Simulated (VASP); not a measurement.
# Co (Fm-3m) in VASP: single point with HSE06

Aim: the single point of Co with HSE06.

Everything below comes from runs of VASP 6.6.1. Logs are shortened: lines on timing, memory, paths and dates and some standing lists are left out, and cuts for length are marked.

**1. The cell of the first run**

Symmetry: Fm-3m, No. 225, cubic system. Conventional cell: a = 3.551 Å, b = 3.551 Å, c = 3.551 Å, α = 90.00°, β = 90.00°, γ = 90.00°. Co (site symmetry m-3m) has 12 Co at 2.51 Å within 3.3 Å.

This isn't the form of Co at room conditions, which is hcp.

**2. Single point, HSE06, collinear spin, ferromagnetic start**

POSCAR

```
Co
1.0
    0.0000000000      1.7756810699      1.7756810699
    1.7756810699      0.0000000000      1.7756810699
    1.7756810699      1.7756810699      0.0000000000
Co
1
Direct
    0.0000000000      0.0000000000      0.0000000000
```

INCAR.step1

```
ALGO = Normal
EDIFF = 1E-5
ENCUT = 520
GGA = PE
ISIF = 2
ISMEAR = 0
ISPIN = 2
KPAR = 4
LASPH = T
LCHARG = F
LMAXMIX = 4
LORBIT = 11
LREAL = F
LWAVE = T
MAGMOM = 2.2
NBANDS = 14
NELM = 150
PREC = Accurate
SIGMA = 0.05
```

INCAR.step2

```
ALGO = Normal
EDIFF = 1E-6
ENCUT = 520
GGA = PE
HFSCREEN = 0.2079
ISIF = 2
ISMEAR = 0
ISPIN = 2
ISTART = 1
KPAR = 4
LASPH = T
LCHARG = F
LHFCALC = T
LMAXMIX = 4
LORBIT = 11
LREAL = F
LWAVE = F
MAGMOM = 2.2
NBANDS = 14
NELM = 150
PREC = Accurate
PRECFOCK = Normal
SIGMA = 0.05
```

KPOINTS

```
k-points
0
Gamma
  10 10 10
```

Potentials or basis: VASP PAW PBE potentials, release 64 (Co).

Run with:

```console
$ cat potpaw_PBE.64/Co/POTCAR > POTCAR
$ cp INCAR.step1 INCAR
$ mpirun -np 4 vasp_std > vasp.out
$ cp INCAR.step2 INCAR
$ mpirun -np 4 vasp_std > vasp.out
```

OUTCAR:

```text
EDIFF = 1E-6
   ENCUT = 520
   GGA = PE
   HFSCREEN = 0.2079
   ISIF = 2
   ISMEAR = 0
   ISPIN = 2
   ISTART = 1
   LASPH = T
   LHFCALC = T
   LORBIT = 11
   LREAL = F
   NELM = 150
   PREC = Accurate
   PRECFOCK = Normal

 ion  position               nearest neighbor table
   1  0.000  0.000  0.000-

  LATTYP: Found a face centered cubic cell.
 ALAT       =     3.5513621398

  Lattice vectors:

 A1 = (   0.0000000000,   1.7756810699,   1.7756810699)
 A2 = (   1.7756810699,   0.0000000000,   1.7756810699)
 A3 = (   1.7756810699,   1.7756810699,   0.0000000000)

Analysis of symmetry for initial positions (statically):
=====================================================================
 Subroutine PRICEL returns:
 Original cell was already a primitive cell.

 Routine SETGRP: Setting up the symmetry group for a
 face centered cubic supercell.

 Subroutine GETGRP returns: Found 48 space group operations
 (whereof 48 operations were pure point group operations)
 out of a pool of 48 trial point group operations.

The static configuration has the point symmetry O_h .

Analysis of symmetry for dynamics (positions and initial velocities):
=====================================================================
 Subroutine PRICEL returns:
 Original cell was already a primitive cell.

 Routine SETGRP: Setting up the symmetry group for a
 face centered cubic supercell.

 Subroutine GETGRP returns: Found 48 space group operations
 (whereof 48 operations were pure point group operations)
 out of a pool of 48 trial point group operations.

The dynamic configuration has the point symmetry O_h .

Analysis of structural, dynamic, and magnetic symmetry:
=====================================================================
 Subroutine PRICEL returns:
 Original cell was already a primitive cell.

 Routine SETGRP: Setting up the symmetry group for a
 face centered cubic supercell.

 Subroutine GETGRP returns: Found 48 space group operations
 (whereof 48 operations were pure point group operations)
 out of a pool of 48 trial point group operations.

The overall configuration has the point symmetry O_h .

 Subroutine INISYM returns: Found 48 space group operations
 (whereof 48 operations are pure point group operations),
 and found     1 'primitive' translations

----------------------------------------------------------------------------------------

                                     Primitive cell

  volume of cell :      11.1976

  direct lattice vectors                    reciprocal lattice vectors
     0.000000000  1.775681070  1.775681070    -0.281582097  0.281582097  0.281582097
     1.775681070  0.000000000  1.775681070     0.281582097 -0.281582097  0.281582097
     1.775681070  1.775681070  0.000000000     0.281582097  0.281582097 -0.281582097

  length of vectors
     2.511192252  2.511192252  2.511192252     0.487714499  0.487714499  0.487714499

  position of ions in fractional coordinates (direct lattice)
     0.000000000  0.000000000  0.000000000

  ion indices of the primitive-cell ions
   primitive index   ion index
                 1           1

----------------------------------------------------------------------------------------

 KPOINTS: k-points

Automatic generation of k-mesh.
 Grid dimensions read from file:
 generate k-points for:   10   10   10

 Generating k-lattice:

  Cartesian coordinates                     Fractional coordinates (reciprocal lattice)
    -0.028158210  0.028158210  0.028158210     0.100000000  0.000000000  0.000000000
     0.028158210 -0.028158210  0.028158210     0.000000000  0.100000000  0.000000000
     0.028158210  0.028158210 -0.028158210     0.000000000  0.000000000  0.100000000

  Length of vectors
     0.048771450  0.048771450  0.048771450

  Shift w.r.t. Gamma in fractional coordinates (k-lattice)
     0.000000000  0.000000000  0.000000000

 Subroutine IBZKPT returns following result:
 ===========================================

 Found     47 irreducible k-points:

 Following reciprocal coordinates:
            Coordinates               Weight
  0.000000  0.000000  0.000000      1.000000
  0.100000  0.000000  0.000000      8.000000
  0.200000  0.000000  0.000000      8.000000
  0.300000  0.000000  0.000000      8.000000
  0.400000  0.000000  0.000000      8.000000
  0.500000  0.000000  0.000000      4.000000
[... 16 lines left out ...]
  0.300000  0.300000  0.000000      6.000000
  0.400000  0.300000  0.000000     24.000000
 [... further k-points ...]
   k-points           NKPTS =     47   k-points in BZ     NKDIM =   1000   number of bands    NBANDS=     14
   number of dos      NEDOS =    301   number of ions     NIONS =      1
   total plane-waves  NPLWV =   8000
   dimension x,y,z NGX =    20 NGY =   20 NGZ =   20
   dimension x,y,z NGXF=    40 NGYF=   40 NGZF=   40
   ions per type =               1
   NGX,Y,Z   is equivalent  to a cutoff of  13.24, 13.24, 13.24 a.u.
   NGXF,Y,Z  is equivalent  to a cutoff of  26.48, 26.48, 26.48 a.u.
 SYSTEM =  unknown system
   PREC   = accura    normal or accurate (medium, high low for compatibility)
   ISTART =      1    job   : 0-new  1-cont  2-samecut
   ICHARG =      0    charge: 1-file 2-atom 10-const
   ISPIN  =      2    spin polarized calculation?
   LNONCOLLINEAR =      F non collinear calculations
   LSORBIT =      F    spin-orbit coupling
   LASPH  =      T    aspherical Exc in radial PAW
   ENCUT  =  520.0 eV  38.22 Ry    6.18 a.u.   4.67  4.67  4.67*2*pi/ulx,y,z
   NELM   =    150;   NELMIN=  2; NELMDL=  0     # of ELM steps
   EDIFF  = 0.1E-05   stopping-criterion for ELM
   LREAL  =      F    real-space projection
   EDIFFG = 0.1E-04   stopping-criterion for IOM
   NSW    =      0    number of steps for IOM
   IBRION =     -1    ionic relax: 0-MD 1-quasi-New 2-CG
   NFREE  =      0    steps in history (QN), initial steepest desc. (CG)
   ISIF   =      2    stress and relaxation
   ISYM   =      3    0-nonsym 1-usesym 2-fastsym
   POTIM  = 0.5000    time-step for ionic-motion
   TEBEG  =    0.0;   TEEND  =   0.0 temperature during run
   PSTRESS=    0.0 pullay stress
   NELECT =       9.0000    total number of electrons
   NUPDOWN=      -1.0000    fix difference up-down
   EMIN   =  10.00;   EMAX   =-10.00  energy-range for DOS
   EFERMI =   0.00;   METHOD = LEGACY
   ISMEAR =     0;   SIGMA  =   0.05  broadening in eV -4-tet -1-fermi 0-gaus
   EFERMI_NEDOS =   21; number of points for ismear=-14 and -15
   IALGO  =     38    algorithm
   IMIX   =      1    mixing-type and parameters
     AMIX     =   0.40;   BMIX     =  1.00
     AMIX_MAG =   1.60;   BMIX_MAG =  1.00
  volume/ion in A,a.u.               =      11.20        75.57
  Fermi-wavevector in a.u.,A,eV,Ry     =   1.522115  2.876380 31.522427  2.316833
  Thomas-Fermi vector in A             =   2.630738
   LORBIT       =     11    0 simple, 1 ext, 2 COOP (PROOUT), +10 PAW based schemes
   GGA     = PE    functional components
   LHFCALC =     T    Hartree Fock is set to
   PRECFOCK=normal    Normal, Fast or Accurate (Low or Medium for compatibility)
   ENCUT4O =  -1.0   cutoff for four orbital integrals eV
   NKREDX  =     1    reduce k-point grid by
   NKREDY  =     1    reduce k-point grid by
   NKREDZ  =     1    reduce k-point grid by
   AEXX    =    0.2500 exact exchange contribution
   HFSCREEN=    0.2079 screening length (either q_TF or 0.3 A-1)
   HFSCREENC=   0.2079 screening length for correlation (either q_TF or 0.3 A-1)
   ENCUTFOCK=  -1.0 apply spherical cutoff to Coloumb kernel
   IVDW    =     0    specifies the selected vdW correction
   LEPSILON=     F    determine dielectric tensor
   LRPA    =     F    only Hartree local field effects (RPA)
 spin polarized calculation
 Gauss-broadening in eV      SIGMA  =   0.05
  energy-cutoff  :      520.00
  volume of cell :       11.20
 maximum number of plane-waves:       311
  NGX = 16; NGY = 16; NGZ = 16

 number of electron       9.0000004 magnetization       1.7822206

 Free energy of the ion-electron system (eV)
  ---------------------------------------------------
  ext. energy  EPLUGINS =         0.00000000
  ---------------------------------------------------
  free energy    TOTEN  =        -9.28502892 eV

  energy without entropy =       -9.28364135  energy(sigma->0) =       -9.28433514

 E-fermi :   9.9891     XC(G=0): -10.7216

 val. band max:        9.9693947392   @ k =   0.5000   0.3000   0.1000
 cond. band min:      10.0038035531   @ k =   0.4000   0.3000   0.0000
 fundamental gap:      0.0344088139
 Fermi energy:         9.9890523127

 spin component 1

 k-point     1 :       0.0000    0.0000    0.0000
  band No.  band energies     occupation
      1       0.0302      1.00000
      2       5.2629      1.00000
      3       5.2629      1.00000
      4       5.2629      1.00000
      5       5.6650      1.00000
      6       5.6651      1.00000
      7      33.9276      0.00000
      8      38.1232      0.00000
      9      38.1232      0.00000
     10      38.1232      0.00000
     11      41.4072      0.00000
     12      41.4072      0.00000
     13      41.4072      0.00000
     14      44.0375      0.00000
[... 375 lines left out ...]
 k-point    24 :       0.4000    0.3000    0.0000
  band No.  band energies     occupation
      1       2.9490      1.00000
      2       3.8374      1.00000
      3       6.1051      1.00000
      4       6.3924      1.00000
      5       7.0513      1.00000
      6       9.1726      1.00000
      7      24.6970      0.00000
      8      25.8250      0.00000
      9      27.7373      0.00000
     10      32.1181      0.00000
     11      36.8440      0.00000
     12      50.5872      0.00000
     13      51.0996      0.00000
     14      53.7692      0.00000

 [... further k-points ...]

 spin component 2

 k-point     1 :       0.0000    0.0000    0.0000
  band No.  band energies     occupation
      1      -0.4777      1.00000
      2       7.7104      1.00000
      3       7.7105      1.00000
      4       7.7105      1.00000
      5      12.8563      0.00000
      6      12.8564      0.00000
      7      33.2375      0.00000
      8      38.1975      0.00000
      9      38.1975      0.00000
     10      38.1975      0.00000
     11      41.6793      0.00000
     12      41.6793      0.00000
     13      41.6795      0.00000
     14      42.9955      0.00000
[... 375 lines left out ...]
 k-point    24 :       0.4000    0.3000    0.0000
  band No.  band energies     occupation
      1       5.1924      1.00000
      2       5.8590      1.00000
      3       9.3512      1.00000
      4      10.0038      0.33826
      5      11.8015      0.00000
      6      13.5422      0.00000
      7      25.1390      0.00000
      8      26.7762      0.00000
      9      27.8910      0.00000
     10      32.3912      0.00000
     11      37.1401      0.00000
     12      50.5580      0.00000
     13      50.9420      0.00000
     14      55.9613      0.00000

 [... further k-points ...]
[... 5 lines left out ...]
  --------------------------------------------------------------------------------------
  -------------------------------------------------------------------------------------
  Total       -0.0406980     -0.0406980     -0.0406980     -0.0000000     -0.0000000      0.0000000
  in kB       -5.8231591     -5.8231591     -5.8231591     -0.0000000     -0.0000000      0.0000000
  external PRESSURE =      -5.8231591 kB  Pullay stress =       0.0000000 kB

 VOLUME and BASIS-vectors are now :
 -----------------------------------------------------------------------------
  energy-cutoff  :      520.00
  volume of cell :       11.20
      direct lattice vectors                 reciprocal lattice vectors
     0.000000000  1.775681070  1.775681070    -0.281582097  0.281582097  0.281582097
     1.775681070  0.000000000  1.775681070     0.281582097 -0.281582097  0.281582097
     1.775681070  1.775681070  0.000000000     0.281582097  0.281582097 -0.281582097

 POSITION                                       TOTAL-FORCE (eV/Angst)
 -----------------------------------------------------------------------------------
      0.00000      0.00000      0.00000         0.000000     -0.000000      0.000000
 -----------------------------------------------------------------------------------
    total drift:                               -0.000007     -0.000012     -0.000012

  FREE ENERGIE OF THE ION-ELECTRON SYSTEM (eV)
  ---------------------------------------------------
  free  energy   TOTEN  =        -9.2850289248 eV

  energy  without entropy=       -9.2836413520  energy(sigma->0) =       -9.28433514

 total charge

# of ion       s       p       d       tot
------------------------------------------
    1        0.472   0.505   7.266   8.243

 magnetization (x)

# of ion       s       p       d       tot
------------------------------------------
    1       -0.024  -0.107   1.980   1.849
```

Wall time 80 min (4 MPI ranks of Intel Xeon Platinum 8259CL at 2.50GHz (Skylake/Cascade Lake), shared host); peak memory 0.24 GiB.

What came out:

```
Free energy                                           : -9.2850 eV
Pressure                                              : -0.6 GPa
Net moment                                            : 1.78 μB per cell
Site moments                                          : Co +1.85 μB
Valence electrons inside the program's atomic spheres : Co 8.24
```

Caveat: the PAW data sets were made with another functional, which shifts forces and pressure a little.
